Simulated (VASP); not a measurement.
# ZnSe (so) (R3m) in VASP: notebook, part 2 of 2

VASP 6.6.1. The steps go on from the part before.

**3. Single point, PBEsol, non-collinear spin, zero start, spin-orbit coupling**

Input file INCAR:

```
SYSTEM = ZnSe
ALGO = Normal ; EDIFF = 1E-6
ENCUT = 520 ; GGA = PS
GGA_COMPAT = .False. ; ISIF = 2
ISMEAR = 0 ; LASPH = .True.
LCHARG = .False. ; LORBIT = 11
LORBMOM = .True. ; LREAL = .False.
LSORBIT = .True. ; LWAVE = .False.
MAGMOM = 0 0 0 0 0 0 ; NBANDS = 30
NELM = 150 ; PREC = Accurate
SIGMA = 0.01
```

Input file KPOINTS:

```
k-points
0
Gamma
  9 9 9
  0 0 0
```

Input file POSCAR:

```
ZnSe
1.0
    0.0464510442      2.8497045980      2.8497045980
    2.8497045980      0.0464510442      2.8497045980
    2.8497045980      2.8497045980      0.0464510442
Zn Se
1 1
Direct
    0.0013767438      0.0013767438      0.0013767438
    0.2486232562      0.2486232562      0.2486232562
```

Potentials or basis: VASP PAW PBE potentials, release 64 (Zn, Se).

Launch:

```bash
cat potpaw_PBE.64/Zn/POTCAR potpaw_PBE.64/Se/POTCAR > POTCAR
mpirun -np 1 vasp_ncl > vasp.out
```

OUTCAR:

```text
SYSTEM = ZnSe
   EDIFF = 1E-6
   ENCUT = 520
   GGA = PS
   ISIF = 2
   ISMEAR = 0
   LASPH = .True.
   LORBIT = 11
   LREAL = .False.
   LSORBIT = .True.
   NELM = 150
   PREC = Accurate

 ion  position               nearest neighbor table
   1  0.001  0.001  0.001-   2 2.44   2 2.44   2 2.44   2 2.46
   2  0.249  0.249  0.249-   1 2.44   1 2.44   1 2.44   1 2.46

  LATTYP: Found a trigonal (rhomboedric) cell.
 ALAT       =     4.0303585810
 COS(alpha) =     0.5162317202

  Lattice vectors:

 A1 = (   0.0464510442,   2.8497045980,   2.8497045980)
 A2 = (   2.8497045980,   0.0464510442,   2.8497045980)
 A3 = (   2.8497045980,   2.8497045980,   0.0464510442)

Analysis of symmetry for initial positions (statically):
=====================================================================
 Subroutine PRICEL returns:
 Original cell was already a primitive cell.

 Routine SETGRP: Setting up the symmetry group for a
 trigonal (rhombohedral) supercell.

 Subroutine GETGRP returns: Found  6 space group operations
 (whereof  6 operations were pure point group operations)
 out of a pool of 12 trial point group operations.

The static configuration has the point symmetry C_3v.

Analysis of symmetry for dynamics (positions and initial velocities):
=====================================================================
 Subroutine PRICEL returns:
 Original cell was already a primitive cell.

 Routine SETGRP: Setting up the symmetry group for a
 trigonal (rhombohedral) supercell.

 Subroutine GETGRP returns: Found  6 space group operations
 (whereof  6 operations were pure point group operations)
 out of a pool of 12 trial point group operations.

The dynamic configuration has the point symmetry C_3v.

Analysis of structural, dynamic, and magnetic symmetry:
=====================================================================
 Subroutine PRICEL returns:
 Original cell was already a primitive cell.

 Routine SETGRP: Setting up the symmetry group for a
 trigonal (rhombohedral) supercell.

 Subroutine GETGRP returns: Found  6 space group operations
 (whereof  6 operations were pure point group operations)
 out of a pool of 12 trial point group operations.

The overall configuration has the point symmetry C_3v.

 Subroutine INISYM returns: Found  6 space group operations
 (whereof  6 operations are pure point group operations),
 and found     1 'primitive' translations

----------------------------------------------------------------------------------------

                                     Primitive cell

  volume of cell :      45.1523

  direct lattice vectors                    reciprocal lattice vectors
     0.046451044  2.849704598  2.849704598    -0.179806115  0.176922230  0.176922230
     2.849704598  0.046451044  2.849704598     0.176922230 -0.179806115  0.176922230
     2.849704598  2.849704598  0.046451044     0.176922230  0.176922230 -0.179806115

  length of vectors
     4.030358581  4.030358581  4.030358581     0.308112300  0.308112300  0.308112300
[... 148 lines left out ...]
      5      -5.1373      1.00000
      6      -5.1373      1.00000
[... 781 lines left out ...]
     29      12.1198      0.00000
     30      12.1306      0.00000

 [... further k-points ...]
[... 5 lines left out ...]
  --------------------------------------------------------------------------------------
  -------------------------------------------------------------------------------------
  Total       -0.0946086     -0.0946086     -0.0946086     -0.1843889     -0.1843889     -0.1843889
  in kB       -3.3570779     -3.3570779     -3.3570779     -6.5428287     -6.5428287     -6.5428287
  external PRESSURE =      -3.3570779 kB  Pullay stress =       0.0000000 kB

 VOLUME and BASIS-vectors are now :
 -----------------------------------------------------------------------------
  energy-cutoff  :      520.00
  volume of cell :       45.15
      direct lattice vectors                 reciprocal lattice vectors
     0.046451044  2.849704598  2.849704598    -0.179806115  0.176922230  0.176922230
     2.849704598  0.046451044  2.849704598     0.176922230 -0.179806115  0.176922230
     2.849704598  2.849704598  0.046451044     0.176922230  0.176922230 -0.179806115

 POSITION                                       TOTAL-FORCE (eV/Angst)
 -----------------------------------------------------------------------------------
      0.00791      0.00791      0.00791        -0.000780     -0.000780     -0.000780
      1.42855      1.42855      1.42855         0.000780      0.000780      0.000780
 -----------------------------------------------------------------------------------
    total drift:                               -0.000733     -0.000733     -0.000733

  FREE ENERGIE OF THE ION-ELECTRON SYSTEM (eV)
  ---------------------------------------------------
  free  energy   TOTEN  =        -6.7917674465 eV

  energy  without entropy=       -6.7917674465  energy(sigma->0) =       -6.79176745

 orbital moment (x)

 # of ion     p       d       tot
 ----------------------------------------
  1        -0.000   0.000   0.000
  2        -0.000   0.000  -0.000
 ----------------------------------------
           -0.000   0.000   0.000

 orbital moment (y)

 # of ion     p       d       tot
 ----------------------------------------
  1        -0.000   0.000   0.000
  2         0.000   0.000   0.000
 ----------------------------------------
           -0.000   0.000   0.000

 orbital moment (z)

 # of ion     p       d       tot
 ----------------------------------------
  1         0.000   0.000   0.000
  2         0.000  -0.000  -0.000
 ----------------------------------------
            0.000   0.000   0.000

 Spin-Orbit-Coupling matrix elements

 Ion:    1  E_soc:     -0.0087548
 l=   1
     0.0000000    -0.0004904    -0.0004904
    -0.0004904     0.0000000    -0.0004904
    -0.0004904    -0.0004904     0.0000000
 l=   2
     0.0000000    -0.0001951     0.0000000    -0.0001951    -0.0007736
    -0.0001951     0.0000000    -0.0005802    -0.0001951    -0.0001934
     0.0000000    -0.0005802     0.0000000    -0.0005802     0.0000000
    -0.0001951    -0.0001951    -0.0005802     0.0000000    -0.0001934
    -0.0007736    -0.0001934     0.0000000    -0.0001934     0.0000000
 l=   3
     0.0000000     0.0000000     0.0000000     0.0000000     0.0000000     0.0000000     0.0000000
     0.0000000     0.0000000     0.0000000     0.0000000     0.0000000     0.0000000     0.0000000
     0.0000000     0.0000000     0.0000000     0.0000000     0.0000000     0.0000000     0.0000000
     0.0000000     0.0000000     0.0000000     0.0000000     0.0000000     0.0000000     0.0000000
     0.0000000     0.0000000     0.0000000     0.0000000     0.0000000     0.0000000     0.0000000
     0.0000000     0.0000000     0.0000000     0.0000000     0.0000000     0.0000000     0.0000000
     0.0000000     0.0000000     0.0000000     0.0000000     0.0000000     0.0000000     0.0000000

 Ion:    2  E_soc:     -0.0370539
 l=   1
     0.0000000    -0.0061674    -0.0061674
    -0.0061674     0.0000000    -0.0061674
    -0.0061674    -0.0061674     0.0000000
 l=   2
     0.0000000    -0.0000039     0.0000000    -0.0000039    -0.0000043
    -0.0000039     0.0000000    -0.0000032    -0.0000039    -0.0000011
     0.0000000    -0.0000032     0.0000000    -0.0000032     0.0000000
    -0.0000039    -0.0000039    -0.0000032     0.0000000    -0.0000011
    -0.0000043    -0.0000011     0.0000000    -0.0000011     0.0000000
 l=   3
     0.0000000     0.0000000     0.0000000     0.0000000     0.0000000     0.0000000     0.0000000
     0.0000000     0.0000000     0.0000000     0.0000000     0.0000000     0.0000000     0.0000000
     0.0000000     0.0000000     0.0000000     0.0000000     0.0000000     0.0000000     0.0000000
     0.0000000     0.0000000     0.0000000     0.0000000     0.0000000     0.0000000     0.0000000
     0.0000000     0.0000000     0.0000000     0.0000000     0.0000000     0.0000000     0.0000000
     0.0000000     0.0000000     0.0000000     0.0000000     0.0000000     0.0000000     0.0000000
     0.0000000     0.0000000     0.0000000     0.0000000     0.0000000     0.0000000     0.0000000

 total charge

# of ion       s       p       d       tot
------------------------------------------
    1        0.540   0.456   9.785  10.781
    2        1.438   2.415   0.031   3.884
--------------------------------------------------
tot          1.978   2.871   9.816  14.665

 magnetization (x)

# of ion       s       p       d       tot
------------------------------------------
    1       -0.000  -0.000   0.000  -0.000
    2       -0.000  -0.000  -0.000  -0.000
--------------------------------------------------
tot         -0.000  -0.000   0.000  -0.000

 magnetization (y)

# of ion       s       p       d       tot
------------------------------------------
    1        0.000   0.000   0.000   0.000
    2        0.000   0.000   0.000   0.000
--------------------------------------------------
tot          0.000   0.000   0.000   0.000

 magnetization (z)

# of ion       s       p       d       tot
------------------------------------------
    1        0.000   0.000   0.000   0.000
    2       -0.000   0.000   0.000  -0.000
--------------------------------------------------
tot         -0.000   0.000   0.000   0.000
```

It took 22 min on 1 thread of AMD EPYC, shared host; peak memory 0.47 GiB.

What came out:

```
Free energy                                           : -6.7918 eV
Pressure                                              : -0.3 GPa
Net moment                                            : 0.00 μB per cell
Valence electrons inside the program's atomic spheres : Zn 10.78; Se 3.88
```

Moments on the atoms (μB; x, y, z):
```
Zn  0.00 0.00 0.00
Se  0.00 0.00 0.00
```

Caveat: the PAW data sets were made with another functional, which shifts forces and pressure a little.
